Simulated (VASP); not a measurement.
PbSe2:

```
CELL_PARAMETERS angstrom
2.01505 1.16339 5.71372
-2.01505 1.16339 5.71372
0.00000 -2.32678 5.71372
ATOMIC_POSITIONS crystal
Pb 0.00000 0.00000 0.00000
Se 0.23628 0.23628 0.23628
Se 0.76372 0.76372 0.76372
```

Base run:

```yaml
Program: VASP 6.6.1
Functional: PBE
Potentials_or_basis: VASP PAW PBE potentials, release 64 (Pb_d, Se)
Cutoff: 500 eV
k_mesh: 6 × 6 × 6
Occupations: methfessel-paxton, width 0.2 eV
Spin: no spin polarisation
```

Its results: band gap on the k mesh zero (bands 13 and 14 overlap by 0.62 eV); pressure 2.6 GPa; largest force 0.369 eV/Å.

Q: The run is repeated on the same cell with these changes: occupations from methfessel-paxton, width 0.2 eV to fermi-dirac, width 0.02 eV; dispersion from none to D3(BJ). What comes out?

A: Band gap on the k mesh zero (bands 13 and 14 overlap by 0.63 eV); pressure 0.3 GPa; largest force 0.325 eV/Å.

Caveats: semilocal functionals underestimate gaps, and a narrow one can read as zero; spin-orbit coupling is left out, which moves the levels of the heavy elements.

Wall times with 3 atoms in the input: PBE single point, 65 s; PBE+D3(BJ) single point, 94 s. They ran on one MPI rank of Intel Xeon 8481C. Launch command: `mpirun -np 1 vasp_std > vasp.out`. Each time covers all that its run computed. The hosts were shared, so the times are rough.
